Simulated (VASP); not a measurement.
# Hf (Fd-3m) in VASP: a series of runs, part 2 of 2

VASP 6.6.1.

## 3. Single point, r2SCAN (29.79 Å³/atom)

This run uses another cell than the first one, of 29.79 Å³/atom.

POSCAR

```
Hf
1.0
    0.0000000000      3.0999258825      3.0999258825
    3.0999258825      0.0000000000      3.0999258825
    3.0999258825      3.0999258825      0.0000000000
Hf
2
Direct
    0.1250000000      0.1250000000      0.1250000000
    0.8750000000      0.8750000000      0.8750000000
```

INCAR.step1

```
SYSTEM = Hf
  PREC = Accurate
  ENCUT = 520
  ISMEAR = -1
  SIGMA = 0.1
  LREAL = .FALSE.
  LASPH = .TRUE.
  NELM = 100
  NBANDS = 17
  GGA = PE
  ALGO = Normal
  EDIFF = 1E-4
  LWAVE = .TRUE.
  LCHARG = .FALSE.
```

INCAR.step2

```
SYSTEM = Hf
  PREC = Accurate
  ENCUT = 520
  EDIFF = 1E-6
  ISMEAR = -1
  SIGMA = 0.1
  LREAL = .FALSE.
  LASPH = .TRUE.
  NELM = 100
  ALGO = Normal
  ISIF = 2
  LWAVE = .FALSE.
  LCHARG = .FALSE.
  METAGGA = R2SCAN
  LMIXTAU = .TRUE.
  NBANDS = 17
  ISTART = 1
```

KPOINTS

```
regular mesh
0
G
  10 10 10
  0 0 0
```

Potentials or basis: VASP PAW PBE potentials, release 64 (Hf_pv).

On the command line:

```console
> cat potpaw_PBE.64/Hf_pv/POTCAR > POTCAR
> cp INCAR.step1 INCAR
> mpirun -np 1 vasp_std > vasp.out
> cp INCAR.step2 INCAR
> mpirun -np 1 vasp_std > vasp.out
```

It took 78 s on 1 thread of Intel Xeon 6975P-C (Granite Rapids), shared host; peak memory 0.23 GiB.

It converged, with:

* Free energy: -84.3070 eV
* Pressure: 3.5 GPa
* Band gap on the k mesh: zero (bands 10 and 11 overlap by 0.64 eV)

Levels at points of the mesh, in eV from the Fermi level:
```tsv
k point	band 6	band 7	band 8	band 9	band 10	band 11	band 12	band 13	band 14	band 15
(0.00, 0.00, 0.00)	-31.31	-5.80	-0.73	-0.73	0.15	0.15	0.15	2.39	2.39	2.39
(0.50, 0.00, 0.00)	-31.19	-3.15	-1.27	-0.68	-0.68	0.16	0.16	0.22	3.62	3.62
(0.50, 0.50, 0.00)	-31.08	-1.90	-1.90	-0.89	-0.89	0.31	0.31	2.27	2.27	4.12
```

Caveat: the cell stands under pressure; the PAW data sets were made with another functional, which shifts forces and pressure a little; spin-orbit coupling is left out, which moves the levels of the heavy elements.

## 4. Single point, r2SCAN (31.14 Å³/atom)

This run uses another cell than the first one, of 31.14 Å³/atom.

POSCAR

```
Hf
1.0
    0.0000000000      3.1462002552      3.1462002552
    3.1462002552      0.0000000000      3.1462002552
    3.1462002552      3.1462002552      0.0000000000
Hf
2
Direct
    0.1250000000      0.1250000000      0.1250000000
    0.8750000000      0.8750000000      0.8750000000
```

INCAR.step1

```
SYSTEM = Hf
  PREC = Accurate
  ENCUT = 520
  ISMEAR = -1
  SIGMA = 0.1
  LREAL = .False.
  LASPH = .True.
  NELM = 100
  NBANDS = 17
  GGA = PE
  ALGO = Normal
  EDIFF = 1E-4
  LWAVE = .True.
  LCHARG = .False.
```

INCAR.step2

```
SYSTEM = Hf
  PREC = Accurate
  ENCUT = 520
  EDIFF = 1E-6
  ISMEAR = -1
  SIGMA = 0.1
  LREAL = .False.
  LASPH = .True.
  NELM = 100
  ALGO = Normal
  ISIF = 2
  LWAVE = .False.
  LCHARG = .True.
  METAGGA = R2SCAN
  LMIXTAU = .True.
  LELF = .True.
  LVHAR = .True.
  NBANDS = 17
  ISTART = 1
```

KPOINTS

```
Automatic mesh
0
Gamma
  10 10 10
  0 0 0
```

Potentials or basis: VASP PAW PBE potentials, release 64 (Hf_pv).

On the command line:

```console
> cat potpaw_PBE.64/Hf_pv/POTCAR > POTCAR
> cp INCAR.step1 INCAR
> mpirun -np 1 vasp_std > vasp.out
> cp INCAR.step2 INCAR
> mpirun -np 1 vasp_std > vasp.out
```

OUTCAR:

```text
SYSTEM = Hf
   PREC = Accurate
   ENCUT = 520
   EDIFF = 1E-6
   ISMEAR = -1
   LREAL = .False.
   LASPH = .True.
   NELM = 100
   ISIF = 2
   METAGGA = R2SCAN
   ISTART = 1

 ion  position               nearest neighbor table
   1  0.125  0.125  0.125-   2 2.72   2 2.72   2 2.72   2 2.72
   2  0.875  0.875  0.875-   1 2.72   1 2.72   1 2.72   1 2.72

  LATTYP: Found a face centered cubic cell.
 ALAT       =     6.2924005104

  Lattice vectors:

 A1 = (   0.0000000000,   3.1462002552,   3.1462002552)
 A2 = (   3.1462002552,   0.0000000000,   3.1462002552)
 A3 = (   3.1462002552,   3.1462002552,   0.0000000000)

Analysis of symmetry for initial positions (statically):
=====================================================================
 Subroutine PRICEL returns:
 Original cell was already a primitive cell.

 Routine SETGRP: Setting up the symmetry group for a
 face centered cubic supercell.

 Subroutine GETGRP returns: Found 48 space group operations
 (whereof 12 operations were pure point group operations)
 out of a pool of 48 trial point group operations.
[... 161 lines left out ...]
  free energy    TOTEN  =       -84.35366476 eV

  energy without entropy =      -84.21126602  energy(sigma->0) =      -84.28246539

 E-fermi :   2.1055     XC(G=0): -10.2231

 val. band max:        2.0633247200   @ k =  -0.3000   0.4000   0.1000
 cond. band min:       2.1063699239   @ k =   0.5000   0.3000   0.1000
 fundamental gap:      0.0430452038
 Fermi energy:         2.1055389167

 k-point     1 :       0.0000    0.0000    0.0000
  band No.  band energies     occupation
      1     -30.0797      2.00000
      2     -30.0797      2.00000
      3     -30.0797      2.00000
      4     -29.2599      2.00000
      5     -29.2599      2.00000
      6     -29.2599      2.00000
[... 457 lines left out ...]
      4     -29.4931      2.00000
      5     -29.1004      2.00000
      6     -29.0942      2.00000
[... 9 lines left out ...]
     16       6.1949      0.00000
     17       8.5909      0.00000

 [... further k-points ...]

------------------------ aborting loop because EDIFF is reached ----------------------------------------

  FORCE on cell =-STRESS in cart. coord.  units (eV):
  Direction    XX          YY          ZZ          XY          YZ          ZX
  --------------------------------------------------------------------------------------
  -------------------------------------------------------------------------------------
  Total        0.8092435      0.8092435      0.8092435     -0.0000000     -0.0000000     -0.0000000
  in kB       20.8161638     20.8161638     20.8161638     -0.0000000     -0.0000000     -0.0000000
  external PRESSURE =      20.8161638 kB  Pullay stress =       0.0000000 kB

 VOLUME and BASIS-vectors are now :
 -----------------------------------------------------------------------------
  energy-cutoff  :      520.00
  volume of cell :       62.29
      direct lattice vectors                 reciprocal lattice vectors
     0.000000000  3.146200255  3.146200255    -0.158921861  0.158921861  0.158921861
     3.146200255  0.000000000  3.146200255     0.158921861 -0.158921861  0.158921861
     3.146200255  3.146200255  0.000000000     0.158921861  0.158921861 -0.158921861

 POSITION                                       TOTAL-FORCE (eV/Angst)
 -----------------------------------------------------------------------------------
      0.78655      0.78655      0.78655        -0.000000     -0.000000     -0.000000
      5.50585      5.50585      5.50585         0.000000      0.000000      0.000000
 -----------------------------------------------------------------------------------
    total drift:                                0.000000      0.000000      0.000000

  FREE ENERGIE OF THE ION-ELECTRON SYSTEM (eV)
  ---------------------------------------------------
  free  energy   TOTEN  =       -84.3536647577 eV

  energy  without entropy=      -84.2112660215  energy(sigma->0) =      -84.28246539
```

Run time: 92 s. Hardware: 1 thread of Intel Xeon 6975P-C (Granite Rapids), shared host; peak memory 0.23 GiB.

Results:

```yaml
Free_energy: -84.3537 eV
Pressure: 2.1 GPa
Band_gap_on_the_k_mesh: zero (bands 10 and 11 overlap by 0.70 eV)
```

Caveat: the PAW data sets were made with another functional, which shifts forces and pressure a little; spin-orbit coupling is left out, which moves the levels of the heavy elements.

## 5. Overview

| cell | k mesh | gap on the mesh (eV) | pressure (GPa) |
| --- | --- | --- | --- |
| a = 4.575 Å, angles 60.0°, 2 atoms | 9 × 9 × 9 | none | -0.1 |
| a = 4.384 Å, angles 60.0°, 2 atoms | 10 × 10 × 10 | none | 3.5 |
| a = 4.449 Å, angles 60.0°, 2 atoms | 10 × 10 × 10 | none | 2.1 |

Alike in all rows: task single point; level r2SCAN; potentials or basis VASP PAW PBE potentials, release 64 (Hf_pv); no spin polarisation; cutoff (eV) 520; smearing fermi-dirac 0.1 eV.

Caveats: the PAW data sets were made with another functional, which shifts forces and pressure a little; spin-orbit coupling is left out, which moves the levels of the heavy elements; the cell stands under pressure (at least some runs).

Total energies depend on the potentials used, so only differences within one code and one set of settings carry meaning.

The gap in the log of VASP goes by the Fermi energy; the results here count the filled bands.